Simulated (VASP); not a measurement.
**Se: single point with LDA**

The system is Se.

```
Se
1.0
     4.77481    0.00000    0.00000
    -2.38740    4.13511    0.00000
     0.00000    0.00000    3.18586
Se
3
Direct
  0.00000 0.00000 0.00000
  0.33333 0.66667 0.50000
  0.66667 0.33333 0.50000
```

This isn't the form of Se at room conditions, which is trigonal, of chains.

```json
{
 "Program": "VASP 6.6.1",
 "Task": "single point",
 "Functional": "LDA",
 "Potentials or basis": "VASP PAW LDA potentials, release 64 (Se)",
 "Cutoff": "520 eV",
 "k mesh": "9 × 9 × 11",
 "Occupations": "fermi-dirac, width 0.1 eV",
 "Spin": "no spin polarisation"
}
```

The pressure is -5.5 GPa and the band gap on the k mesh is zero (bands 9 and 10 overlap by 3.86 eV).

Stress tensor (GPa, compression positive):
```
-6.33  0.00  0.00
 0.00 -6.33  0.00
 0.00  0.00 -3.90
```

Levels at points of the mesh, in eV from the Fermi level:
| k point | band 7 | band 8 | band 9 | band 10 | band 11 | band 12 |
| --- | --- | --- | --- | --- | --- | --- |
| (0.00, 0.00, 0.00) | -4.14 | -1.40 | 2.09 | 2.22 | 3.14 | 3.14 |

Wall time 33 s on 1 thread of AMD EPYC 9R45 96-Core Processor (Zen 5), on a shared host, peak memory 0.15 GiB.

Caveat: the cell stands under tension.
